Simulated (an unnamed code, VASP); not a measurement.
**ZnO in VASP and in the unnamed code**

The input INCAR:

```
ALGO = Normal
DIPOL = 0.5 0.5 0.356
EDIFF = 1E-6
ENCUT = 520
GGA = PE
IDIPOL = 3
ISIF = 2
ISMEAR = 0
LASPH = T
LCHARG = T
LDIPOL = T
LELF = T
LREAL = Auto
LUSENCCL = F
LVACPOTAV = T
LVHAR = T
LWAVE = F
NBANDS = 106
NELM = 100
PREC = Accurate
SIGMA = 0.1
```

File KPOINTS:

```
k-points
0
Gamma
  7 6 1
```

File POSCAR:

```
ZnO
1.0
    5.2931304610      0.0000000000      0.0000000000
    0.0000000000      5.6802178820      0.0000000000
    0.0000000000      0.0000000000     31.3163323814
Zn O
10 10
Direct
    0.0106138113      0.7596214256      0.2567392945
    0.5110583504      0.0130585961      0.2564029079
   -0.0177155913      0.2246569231      0.3003657688
    0.4829494518      0.5461734781      0.2992666057
   -0.0172289274      0.7198384392      0.3541760746
    0.4838905245      0.0501565730      0.3536425220
   -0.0220402288      0.2054613093      0.4103272256
    0.4820696608      0.5514135865      0.4052211639
   -0.0478483455      0.7741505929      0.4519708340
    0.5565348637      0.0850119147      0.4527353844
    0.3592690732      0.7141251752      0.2486788798
    0.8598149867      0.0592174097      0.2491680622
    0.3611931635      0.2160564682      0.3009886168
    0.8611072594      0.5559599025      0.3011763284
    0.3623165928      0.7165478649      0.3532774774
    0.8631862733      0.0548835262      0.3539895137
    0.3564606434      0.2203069985      0.4056229933
    0.8622419289      0.5457987867      0.4064048268
    0.3534227375      0.7307763130      0.4566428122
    1.0658101364      0.3175727285      0.4985805230
```

Input for the unnamed code:

```yaml
crystal:
  lattice:
    - [5.293130461, 0.0, 0.0]
    - [0.0, 5.680217882, 0.0]
    - [0.0, 0.0, 31.3163323814]
  atoms:
    - { symbol: Zn, position: [0.0106138113, 0.7596214256, 0.2567392945] }
    - { symbol: Zn, position: [0.5110583504, 0.0130585961, 0.2564029079] }
    - { symbol: O, position: [0.3592690732, 0.7141251752, 0.2486788798] }
    - { symbol: O, position: [0.8598149867, 0.0592174097, 0.2491680622] }
    - { symbol: Zn, position: [-0.0177155913, 0.2246569231, 0.3003657688] }
    - { symbol: Zn, position: [0.4829494518, 0.5461734781, 0.2992666057] }
    - { symbol: O, position: [0.3611931635, 0.2160564682, 0.3009886168] }
    - { symbol: O, position: [0.8611072594, 0.5559599025, 0.3011763284] }
    - { symbol: Zn, position: [-0.0172289274, 0.7198384392, 0.3541760746] }
    - { symbol: Zn, position: [0.4838905245, 0.050156573, 0.353642522] }
    - { symbol: O, position: [0.3623165928, 0.7165478649, 0.3532774774] }
    - { symbol: O, position: [0.8631862733, 0.0548835262, 0.3539895137] }
    - { symbol: Zn, position: [-0.0220402288, 0.2054613093, 0.4103272256] }
    - { symbol: Zn, position: [0.4820696608, 0.5514135865, 0.4052211639] }
    - { symbol: O, position: [0.3564606434, 0.2203069985, 0.4056229933] }
    - { symbol: O, position: [0.8622419289, 0.5457987867, 0.4064048268] }
    - { symbol: Zn, position: [-0.0478483455, 0.7741505929, 0.451970834] }
    - { symbol: Zn, position: [0.5565348637, 0.0850119147, 0.4527353844] }
    - { symbol: O, position: [0.3534227375, 0.730776313, 0.4566428122] }
    - { symbol: O, position: [1.0658101364, 0.3175727285, 0.498580523] }
basis:
  ecutwfc: 420
kpoints:
  mp_grid: { grid: [7, 6, 1] }
hamiltonian:
  xc: pbe
scf:
  occupations: { method: gaussian, width: 0.1 }
output:
  forces: true
  stress: true
  eigenvalues: true
efield:
  axis: 3
  dipole_correction: true
  ramp_width: 0.04
```

Alike in both runs: task single point; functional PBE; k mesh 7 × 6 × 1; occupations gaussian, width 0.1 eV; no spin polarisation.

|  | VASP | unnamed code |
| --- | --- | --- |
| version | VASP 6.6.1 | unnamed code |
| potentials or method | VASP PAW PBE potentials, release 64 (Zn, O) | scalar-relativistic, plane waves, PAW |
| plane-wave cutoff (eV) | 520 | 420 |
| valence electrons in the cell | 180 | 180 |

```csv
,VASP,unnamed code,unnamed code less VASP
rms of the force components (eV/Å),0.480,0.482,+0.0026
```

How long it took:

|  | VASP | unnamed code |
| --- | --- | --- |
| wall time | not given | 31 s |
| run on | 1 MPI rank | 8 threads |
| processor | Intel Xeon Platinum 8481C (Sapphire Rapids) | Intel Xeon Platinum 8488C (Sapphire Rapids) |
| GPUs | 1 NVIDIA H100 GPU | none |
| launch command | `mpirun -np 1 vasp_std > vasp.out` | `dft run input.yaml --threads 8 --pin off --max-ram 20480MiB --backend cpu --events-out ev --progress --plain --runs-dir out` |

Each time is that of a single run on a shared host, so it is rough. A time includes anything else that the run computed. The unnamed code was a development build. These times show the scale of the cost.
